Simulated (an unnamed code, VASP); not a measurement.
**One calculation of Te, two programs**

```
Te
1.0
     4.38683    0.00000    0.00000
    -2.19341    3.79911    0.00000
     0.00000    0.00000    5.83498
Te
3
Direct
  0.73100 0.73100 0.50000
  0.00000 0.26900 0.83333
  0.26900 0.00000 0.16667
```

Change from the starting cell: volume scaled by 0.96.

Alike in both runs: task single point; functional PBE; k mesh 7 × 7 × 5; occupations fermi-dirac, width 0.05 eV; no spin polarisation.

|  | VASP | unnamed code |
| --- | --- | --- |
| version | VASP 6.6.1 | unnamed code |
| potentials or method | VASP PAW PBE potentials, release 64 (Te), cutoff 520 eV | all-electron LAPW, scalar-relativistic |

The unnamed code gave:

| Quantity | Value |
| --- | --- |
| gap on the k mesh at the Fermi level (eV) | 0.62 |
| least direct gap on the mesh (eV) | 0.83 |
| pressure (GPa) | 4.0 |
| traceless stress, the component that is largest in VASP (GPa) | 1.00 |
| rms of the force components (eV/Å) | 0.230 |

Which values does VASP return?

gap on the k mesh at the Fermi level (eV): 0.61; least direct gap on the mesh (eV): 0.81; pressure (GPa): 4.1; traceless stress, the component that is largest in VASP (GPa): 1.03; rms of the force components (eV/Å): 0.242.

Atom by atom the forces differ by 0.012 eV/Å (rms over components). The unnamed code ran all-electron here, and VASP with PAW potentials.

Spin-orbit coupling is off throughout.

Time and hardware:

- unnamed code: 25 s of wall time on 2 threads of an Intel Xeon Platinum 8488C (Sapphire Rapids), started by `dft run input.yaml --threads 2 --pin off --max-ram 5120MiB --backend cpu --events-out ev --progress --plain --runs-dir out`.

Each run was timed once on a shared host, so it is rough. A run may also have computed things that aren't shown. The unnamed code was a development build. These times show the scale of the cost.
